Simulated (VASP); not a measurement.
# BaTiO3: single point with PBE

BaTiO3:

```
Ba Ti O
1.0
     3.85846    0.00000    0.00000
     0.00000    3.85846    0.00000
     0.00000    0.00000    4.18005
Ba Ti O
1 1 3
Direct
  0.00000 0.00000 0.00000
  0.50000 0.50000 0.50000
  0.50000 0.50000 0.00000
  0.50000 0.00000 0.50000
  0.00000 0.50000 0.50000
```

This cell differs from its parent crystal: strain -0.040 along x and y, +0.040 along z.

```
Program             : VASP 6.6.1
Task                : single point
Functional          : PBE
Potentials or basis : VASP PAW PBE potentials, release 64 (Ba_sv, Ti_sv, O_h)
Cutoff              : 1340 eV
k mesh              : 8 × 8 × 8
Occupations         : gaussian, width 0.05 eV
Spin                : no spin polarisation
```

* Pressure: 11.1 GPa
* Band gap on the k mesh: 1.65 eV (least direct gap 1.84 eV)

Stress tensor (GPa, compression positive):
```
16.75  0.00  0.00
 0.00 16.75  0.00
 0.00  0.00 -0.17
```

Levels at points of the mesh, in eV from the valence-band top:
| k point | band 17 | band 18 | band 19 | band 20 | band 21 | band 22 | band 23 | band 24 |
| --- | --- | --- | --- | --- | --- | --- | --- | --- |
| (0.00, 0.00, 0.00) | -1.12 | -0.32 | -0.19 | -0.19 | 1.65 | 1.65 | 1.79 | 3.64 |
| (0.50, 0.00, 0.00) | -2.21 | -1.98 | -0.92 | -0.80 | 1.85 | 3.75 | 3.78 | 3.79 |
| (0.50, 0.50, 0.00) | -1.81 | -0.53 | -0.53 | -0.05 | 3.77 | 3.77 | 4.28 | 4.38 |
| (0.00, 0.00, 0.50) | -1.42 | -1.42 | -0.76 | -0.76 | 1.91 | 3.09 | 3.09 | 4.35 |
| (0.50, 0.00, 0.50) | -1.80 | -1.25 | -1.21 | -0.40 | 3.11 | 3.79 | 3.91 | 5.13 |
| (0.50, 0.50, 0.50) | -2.40 | -0.11 | -0.11 | 0.00 | 4.18 | 4.18 | 4.52 | 6.49 |

Run time: 7.4 min on 1 thread of Intel(R) Xeon(R) Platinum 8259CL CPU @ 2.50GHz (Skylake/Cascade Lake) (shared host), peak memory 0.72 GiB.

Caveat: the cell differs from its parent crystal (strain -0.040 along x and y, +0.040 along z); the stress differs along the axes, from -0 to 17 GPa; spin-orbit coupling is left out, which moves the levels of the heavy elements. A k mesh can miss the band edges.
